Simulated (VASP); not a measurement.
# Si (Ia-3) in VASP: vibrations by perturbation theory with PBE

Aim: the vibrations by perturbation theory of Si with PBE.

Everything below comes from runs of VASP 6.6.1. Logs are shortened: lines on timing, memory, paths and dates and some standing lists are left out, and cuts for length are marked.

### Step 1. The cell of the first run

It takes space group Ia-3 (No. 206, cubic). The conventional cell has a = 6.636 Å, b = 6.636 Å, c = 6.636 Å, α = 90.00°, β = 90.00°, γ = 90.00°. Within 3.1 Å of Si (site symmetry 3) lie 4 Si at 2.34 to 2.39 Å.

### Step 2. Vibrations by perturbation theory, PBE

INCAR reads:

```
PREC = Accurate
ENCUT = 520
EDIFF = 1E-8
ISMEAR = -1
SIGMA = 0.15
LREAL = F
LASPH = T
NELM = 100
ALGO = Normal
ISIF = 2
LWAVE = F
LCHARG = F
GGA = PE
NBANDS = 26
IBRION = 8
NSW = 1
```

KPOINTS reads:

```
regular mesh
0
Gamma
  8 8 8
```

POSCAR reads:

```
Si
1.0
   -3.3180000000      3.3180000000      3.3180000000
    3.3180000000     -3.3180000000      3.3180000000
    3.3180000000      3.3180000000     -3.3180000000
Si
8
Direct
    0.2033981741      0.2033981741      0.2033981741
    0.5000000000      0.0000000000      0.2966018259
    0.2966018259      0.5000000000      0.0000000000
    0.0000000000      0.2966018259      0.5000000000
    0.7966018259      0.7966018259      0.7966018259
    0.5000000000      0.0000000000      0.7033981741
    0.7033981741      0.5000000000      0.0000000000
    0.0000000000      0.7033981741      0.5000000000
```

Potentials or basis: VASP PAW PBE potentials, release 64 (Si).

Launch:

```bash
cat potpaw_PBE.64/Si/POTCAR > POTCAR
mpirun -np 1 vasp_std > vasp.out
```

OUTCAR:

```text
PREC = Accurate
   ENCUT = 520
   EDIFF = 1E-8
   ISMEAR = -1
   LREAL = F
   LASPH = T
   NELM = 100
   ISIF = 2
   GGA = PE
   IBRION = 8
   NSW = 1

 ion  position               nearest neighbor table
   1  0.203  0.203  0.203-   5 2.34   3 2.39   4 2.39   2 2.39
   2  0.500  0.000  0.297-   6 2.34   4 2.39   3 2.39   1 2.39
   3  0.297  0.500  0.000-   7 2.34   2 2.39   1 2.39   4 2.39
   4  0.000  0.297  0.500-   8 2.34   2 2.39   1 2.39   3 2.39
   5  0.797  0.797  0.797-   1 2.34   6 2.39   7 2.39   8 2.39
   6  0.500  0.000  0.703-   2 2.34   7 2.39   8 2.39   5 2.39
   7  0.703  0.500  0.000-   3 2.34   6 2.39   8 2.39   5 2.39
   8  0.000  0.703  0.500-   4 2.34   6 2.39   5 2.39   7 2.39

  LATTYP: Found a body centered cubic cell.
 ALAT       =     6.6360000000

  Lattice vectors:

 A1 = (  -3.3180000000,   3.3180000000,   3.3180000000)
 A2 = (   3.3180000000,  -3.3180000000,   3.3180000000)
 A3 = (   3.3180000000,   3.3180000000,  -3.3180000000)

Analysis of symmetry for initial positions (statically):
=====================================================================
 Subroutine PRICEL returns:
 Original cell was already a primitive cell.

 Routine SETGRP: Setting up the symmetry group for a
 body centered cubic supercell.

 Subroutine GETGRP returns: Found 24 space group operations
 (whereof  6 operations were pure point group operations)
 out of a pool of 48 trial point group operations.

The static configuration has the point symmetry S_6 .
 The point group associated with its full space group is T_h .

Analysis of symmetry for dynamics (positions and initial velocities):
[... 929 lines left out ...]

 INTERNAL STRAIN TENSOR  FOR ION    1  DIRECTION 1   (eV/Angst):
 -----------------------------------------------------------------------------
     0.50551 -1.20681 -7.43136
    -1.20231 -7.43275 -2.96489
    -7.29097 -2.98691 -0.83429

 INTERNAL STRAIN TENSOR FOR ION    8 for displacements in x,y,z  (eV/Angst):
          X           Y           Z          XY          YZ          ZX
  --------------------------------------------------------------------------------
  x     0.50551    -7.43275    -0.83429     1.20231     2.98691    -7.43136
  y     0.83429    -0.50551     7.43275    -7.43136    -1.20231     2.98691
  z    -7.43275    -0.83429     0.50551     2.98691     7.43136    -1.20231

 SECOND DERIVATIVES (NOT SYMMETRIZED)
 ------------------------------------
               1X          1Y          1Z          2X          2Y          2Z          3X          3Y          3Z          4X          4Y          4Z          5X          5Y          5Z          6X          6Y          6Z          7X          7Y          7Z          8X          8Y          8Z
  1X   -10.785696    0.844181    0.847140    2.225490   -3.083302    0.135635    0.734040   -0.132603    0.178559    4.448517   -0.178846   -3.085682    2.506347    2.140728    2.137592   -0.084539    0.099694   -0.154022    0.287658    0.151463   -0.155731    0.668182    0.158685    0.096508
  1Y     0.847140  -10.785696    0.844181   -3.085682    4.448517   -0.178846    0.135635    2.225490   -3.083302    0.178559    0.734040   -0.132603    2.137592    2.506347    2.140728    0.096508    0.668182    0.158685   -0.154022   -0.084539    0.099694   -0.155731    0.287658    0.151463
  1Z     0.844181    0.847140  -10.785696   -0.132603    0.178559    0.734040   -0.178846   -3.085682    4.448517   -3.083302    0.135635    2.225490    2.140728    2.137592    2.506347    0.151463   -0.155731    0.287658    0.158685    0.096508    0.668182    0.099694   -0.154022   -0.084539
  2X     2.225490   -3.083302   -0.135635  -10.785696    0.844181   -0.847140    4.448517   -0.178846    3.085682    0.734040   -0.132603   -0.178559   -0.084539    0.099694    0.154022    2.506347    2.140728   -2.137592    0.668182    0.158685   -0.096508    0.287658    0.151463    0.155731
  2Y    -3.085682    4.448517    0.178846    0.847140  -10.785696   -0.844181    0.178559    0.734040    0.132603    0.135635    2.225490    3.083302    0.096508    0.668182   -0.158685    2.137592    2.506347   -2.140728   -0.155731    0.287658   -0.151463   -0.154022   -0.084539   -0.099694
  2Z     0.132603   -0.178559    0.734040   -0.844181   -0.847140  -10.785696    3.083302   -0.135635    2.225490    0.178846    3.085682    4.448517   -0.151463    0.155731    0.287658   -2.140728   -2.137592    2.506347   -0.099694    0.154022   -0.084539   -0.158685   -0.096508    0.668182
  3X     0.734040    0.132603   -0.178559    4.448517    0.178846    3.085682  -10.785696   -0.844181   -0.847140    2.225490    3.083302   -0.135635    0.287658   -0.151463    0.155731    0.668182   -0.158685   -0.096508    2.506347   -2.140728   -2.137592   -0.084539   -0.099694    0.154022
  3Y    -0.135635    2.225490   -3.083302   -0.178559    0.734040   -0.132603   -0.847140  -10.785696    0.844181    3.085682    4.448517   -0.178846    0.154022   -0.084539    0.099694    0.155731    0.287658    0.151463   -2.137592    2.506347    2.140728   -0.096508    0.668182    0.158685
  3Z     0.178846   -3.085682    4.448517    3.083302    0.135635    2.225490   -0.844181    0.847140  -10.785696    0.132603    0.178559    0.734040   -0.158685    0.096508    0.668182   -0.099694   -0.154022   -0.084539   -2.140728    2.137592    2.506347   -0.151463   -0.155731    0.287658
  4X     4.448517    0.178846   -3.085682    0.734040    0.132603    0.178559    2.225490    3.083302    0.135635  -10.785696   -0.844181    0.847140    0.668182   -0.158685    0.096508    0.287658   -0.151463   -0.155731   -0.084539   -0.099694   -0.154022    2.506347   -2.140728    2.137592
  4Y    -0.178559    0.734040    0.132603   -0.135635    2.225490    3.083302    3.085682    4.448517    0.178846   -0.847140  -10.785696   -0.844181    0.155731    0.287658   -0.151463    0.154022   -0.084539   -0.099694   -0.096508    0.668182   -0.158685   -2.137592    2.506347   -2.140728
  4Z    -3.083302   -0.135635    2.225490   -0.178846    3.085682    4.448517   -0.132603   -0.178559    0.734040    0.844181   -0.847140  -10.785696    0.099694    0.154022   -0.084539    0.158685   -0.096508    0.668182    0.151463    0.155731    0.287658    2.140728   -2.137592    2.506347
  5X     2.506347    2.140728    2.137592   -0.084539    0.099694   -0.154022    0.287658    0.151463   -0.155731    0.668182    0.158685    0.096508  -10.785696    0.844181    0.847140    2.225490   -3.083302    0.135635    0.734040   -0.132603    0.178559    4.448517   -0.178846   -3.085682
  5Y     2.137592    2.506347    2.140728    0.096508    0.668182    0.158685   -0.154022   -0.084539    0.099694   -0.155731    0.287658    0.151463    0.847140  -10.785696    0.844181   -3.085682    4.448517   -0.178846    0.135635    2.225490   -3.083302    0.178559    0.734040   -0.132603
  5Z     2.140728    2.137592    2.506347    0.151463   -0.155731    0.287658    0.158685    0.096508    0.668182    0.099694   -0.154022   -0.084539    0.844181    0.847140  -10.785696   -0.132603    0.178559    0.734040   -0.178846   -3.085682    4.448517   -3.083302    0.135635    2.225490
  6X    -0.084539    0.099694    0.154022    2.506347    2.140728   -2.137592    0.668182    0.158685   -0.096508    0.287658    0.151463    0.155731    2.225490   -3.083302   -0.135635  -10.785696    0.844181   -0.847140    4.448517   -0.178846    3.085682    0.734040   -0.132603   -0.178559
  6Y     0.096508    0.668182   -0.158685    2.137592    2.506347   -2.140728   -0.155731    0.287658   -0.151463   -0.154022   -0.084539   -0.099694   -3.085682    4.448517    0.178846    0.847140  -10.785696   -0.844181    0.178559    0.734040    0.132603    0.135635    2.225490    3.083302
  6Z    -0.151463    0.155731    0.287658   -2.140728   -2.137592    2.506347   -0.099694    0.154022   -0.084539   -0.158685   -0.096508    0.668182    0.132603   -0.178559    0.734040   -0.844181   -0.847140  -10.785696    3.083302   -0.135635    2.225490    0.178846    3.085682    4.448517
  7X     0.287658   -0.151463    0.155731    0.668182   -0.158685   -0.096508    2.506347   -2.140728   -2.137592   -0.084539   -0.099694    0.154022    0.734040    0.132603   -0.178559    4.448517    0.178846    3.085682  -10.785696   -0.844181   -0.847140    2.225490    3.083302   -0.135635
  7Y     0.154022   -0.084539    0.099694    0.155731    0.287658    0.151463   -2.137592    2.506347    2.140728   -0.096508    0.668182    0.158685   -0.135635    2.225490   -3.083302   -0.178559    0.734040   -0.132603   -0.847140  -10.785696    0.844181    3.085682    4.448517   -0.178846
  7Z    -0.158685    0.096508    0.668182   -0.099694   -0.154022   -0.084539   -2.140728    2.137592    2.506347   -0.151463   -0.155731    0.287658    0.178846   -3.085682    4.448517    3.083302    0.135635    2.225490   -0.844181    0.847140  -10.785696    0.132603    0.178559    0.734040
  8X     0.668182   -0.158685    0.096508    0.287658   -0.151463   -0.155731   -0.084539   -0.099694   -0.154022    2.506347   -2.140728    2.137592    4.448517    0.178846   -3.085682    0.734040    0.132603    0.178559    2.225490    3.083302    0.135635  -10.785696   -0.844181    0.847140
  8Y     0.155731    0.287658   -0.151463    0.154022   -0.084539   -0.099694   -0.096508    0.668182   -0.158685   -2.137592    2.506347   -2.140728   -0.178559    0.734040    0.132603   -0.135635    2.225490    3.083302    3.085682    4.448517    0.178846   -0.847140  -10.785696   -0.844181
  8Z     0.099694    0.154022   -0.084539    0.158685   -0.096508    0.668182    0.151463    0.155731    0.287658    2.140728   -2.137592    2.506347   -3.083302   -0.135635    2.225490   -0.178846    3.085682    4.448517   -0.132603   -0.178559    0.734040    0.844181   -0.847140  -10.785696

 Eigenvectors and eigenvalues of the dynamical matrix
 ----------------------------------------------------

   1 f  =   13.446065 THz    84.484119 2PiTHz  448.512457 cm-1    55.608432 meV
             X         Y         Z           dx          dy          dz
      0.674875  0.674875  0.674875     0.272804   -0.218155   -0.054649
     -0.674875  2.643125  0.674875    -0.272804    0.218155   -0.054649
      0.674875 -0.674875  2.643125     0.272804    0.218155    0.054649
      2.643125  0.674875 -0.674875    -0.272804   -0.218155    0.054649
      2.643125  2.643125  2.643125    -0.272804    0.218155    0.054649
      0.674875  3.992875 -0.674875     0.272804   -0.218155    0.054649
     -0.674875  0.674875  3.992875    -0.272804   -0.218155   -0.054649
      3.992875 -0.674875  0.674875     0.272804    0.218155   -0.054649
[... 243 lines left out ...]
  24 f/i=    0.003994 THz     0.025097 2PiTHz    0.133235 cm-1     0.016519 meV
             X         Y         Z           dx          dy          dz
      0.674875  0.674875  0.674875     0.311091    0.167531   -0.009160
     -0.674875  2.643125  0.674875     0.311087    0.167523   -0.008770
      0.674875 -0.674875  2.643125     0.311250    0.167692   -0.008856
      2.643125  0.674875 -0.674875     0.311255    0.167684   -0.009073
      2.643125  2.643125  2.643125     0.311091    0.167531   -0.009160
      0.674875  3.992875 -0.674875     0.311087    0.167523   -0.008770
     -0.674875  0.674875  3.992875     0.311250    0.167692   -0.008856
      3.992875 -0.674875  0.674875     0.311255    0.167684   -0.009073

--------------------------------------------------------------------------------------------------------

 ELASTIC MODULI CONTR FROM IONIC RELAXATION (kBar)
 Direction    XX          YY          ZZ          XY          YZ          ZX
 --------------------------------------------------------------------------------
 XX        -267.9597    -39.2155    -39.2155     -0.0000      0.0000     -0.0000
 YY         -39.2155   -267.9597    -39.2155     -0.0000     -0.0000     -0.0000
 ZZ         -39.2155    -39.2155   -267.9597      0.0000     -0.0000      0.0000
 XY          -0.0000     -0.0000     -0.0000   -354.7489      0.0000      0.0000
 YZ          -0.0000      0.0000     -0.0000      0.0000   -354.7489      0.0000
 ZX          -0.0000     -0.0000      0.0000      0.0000     -0.0000   -354.7489
 --------------------------------------------------------------------------------
```

Wall time 30 min (1 thread of Intel Xeon Platinum 8259CL at 2.50GHz (Skylake/Cascade Lake), shared host); peak memory 1.7 GiB.

What came out:

- Highest phonon frequency at Γ: 449 cm⁻¹

Phonon frequencies in cm⁻¹ (negative: imaginary):
```
              q point                                                                                frequencies
(0.000, 0.000, 0.000)  0 0 0 154 154 154 158 158 158 160 370 370 370 384 394 394 394 413 413 413 445 445 449 449
```
